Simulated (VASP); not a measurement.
BP: single point with PBE

BP, a slab with vacuum:

```
B P
1.0
     3.21425    0.00000    0.00000
    -1.60713    2.78362    0.00000
     0.00000    0.00000   28.00000
B P
1 1
Direct
  0.33333 0.66667 0.50000
  0.66667 0.33333 0.50000
```

```json
{
  "Program": "VASP 6.6.1",
  "Task": "single point",
  "Functional": "PBE",
  "Potentials or basis": "VASP PAW PBE potentials, release 64 (B, P)",
  "Cutoff": "420 eV",
  "k mesh": "12 × 12 × 1",
  "Occupations": "gaussian, width 0.02 eV",
  "Spin": "no spin polarisation"
}
```

```
Band gap on the k mesh : 0.91 eV
```

Levels at points of the mesh, in eV from the valence-band top:
| k point | band 2 | band 3 | band 4 | band 5 | band 6 | band 7 |
| --- | --- | --- | --- | --- | --- | --- |
| (0.00, 0.00, 0.00) | -4.13 | -1.64 | -1.64 | 3.77 | 4.67 | 4.67 |
| (0.50, 0.00, 0.00) | -8.30 | -3.62 | -1.05 | 1.48 | 2.85 | 7.86 |

Wall time 40 s on 1 thread of Intel(R) Xeon(R) Platinum 8488C (Sapphire Rapids) (shared host), peak memory 0.33 GiB.
